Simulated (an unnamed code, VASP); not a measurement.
## Two plane-wave programs on AlNi3

File INCAR:

```
SYSTEM = AlNi3
PREC     = Accurate       ! precision mode
ENCUT    = 520            ! plane-wave cutoff, eV
EDIFF    = 1E-6           ! SCF threshold, eV
ISMEAR   = 0              ! smearing method
SIGMA    = 0.15           ! smearing width, eV
LREAL    = .False.        ! projectors in reciprocal space
LASPH    = .True.         ! aspherical terms in the spheres
NELM     = 60             ! most SCF steps
ALGO     = Fast           ! electronic algorithm
ISIF     = 2              ! what is computed and relaxed
LWAVE    = .False.        ! write WAVECAR
LCHARG   = .True.         ! write CHGCAR
GGA      = PS             ! functional
LELF     = .True.         ! ELF
LVHAR    = .True.       
NBANDS   = 24             ! bands
```

KPOINTS

```
Automatic mesh
0
Gamma
  14 14 14
  0 0 0
```

POSCAR

```
AlNi3
1.0
   -0.1978898751      2.6728529935      2.6728529935
    2.6728529935     -0.1978898751      2.6728529935
    2.6728529935      2.6728529935     -0.1978898751
Al Ni
1 3
Direct
    0.5000000000      0.5000000000      0.5000000000
    0.2500000000      0.2500000000      0.2500000000
    0.0000000000      0.0000000000      0.0000000000
    0.7500000000      0.7500000000      0.7500000000
```

Input for the unnamed code:

```yaml
crystal:
  lattice:
    - [-0.1978898751, 2.6728529935, 2.6728529935]
    - [2.6728529935, -0.1978898751, 2.6728529935]
    - [2.6728529935, 2.6728529935, -0.1978898751]
  atoms:
    - { symbol: Al, position: [0.5, 0.5, 0.5] }
    - { symbol: Ni, position: [0.25, 0.25, 0.25] }
    - { symbol: Ni, position: [0.0, 0.0, 0.0] }
    - { symbol: Ni, position: [0.75, 0.75, 0.75] }
basis:
  ecutwfc: 520.0
kpoints:
  mp_grid: { grid: [14, 14, 14] }
hamiltonian:
  xc: pbesol
  pseudopotentials: { kind: paw, paw: { folder: soft_1 } }
scf:
  occupations: { method: gaussian, width: 0.15 }
output:
  forces: true
  stress: true
  eigenvalues: true
```

Alike in both runs: task single point; functional PBEsol; k mesh 14 × 14 × 14; occupations gaussian, width 0.15 eV; no spin polarisation.

|  | VASP | unnamed code |
| --- | --- | --- |
| version | VASP 6.6.1 | unnamed code |
| potentials or method | VASP PAW PBE potentials, release 64 (Al, Ni) | scalar-relativistic, plane waves, PAW |
| plane-wave cutoff (eV) | 520 | 520 |
| valence electrons in the cell | 33 | 57 |

The unnamed code gave:

```
gap on the k mesh at the Fermi level (eV)                     : none
pressure (GPa)                                                : 10.4
traceless stress, the component that is largest in VASP (GPa) : 15.04
rms of the force components (eV/Å)                            : 0.087
```

Problem. What did VASP give for the same quantities?

Solution. gap on the k mesh at the Fermi level (eV): none; pressure (GPa): 10.5; traceless stress, the component that is largest in VASP (GPa): 14.94; rms of the force components (eV/Å): 0.078.

VASP's potentials were made for PBE, not for PBEsol, and the unnamed code warns of the same on its side. Atom by atom the forces differ by 0.009 eV/Å (rms over components). A gap of «none» marks a metal or a gap that the smearing closes. The functional is the same, so the differences come from potentials, cutoffs and numerics. VASP's potentials hold 33 valence electrons a cell and the unnamed code's 57, so a difference there can come from the potentials and not from the codes.

How long it took:

- unnamed code: 8.7 s of wall time on 4 threads of an AMD EPYC 7R43 (Zen 3), started by `dft run input.yaml --threads 4 --pin off --max-ram 8192MiB --backend cpu --events-out ev --progress --plain --runs-dir out`.

Each time is that of a single run on a shared host, so it is rough. A time includes anything else that the run computed. The unnamed code was a development build.
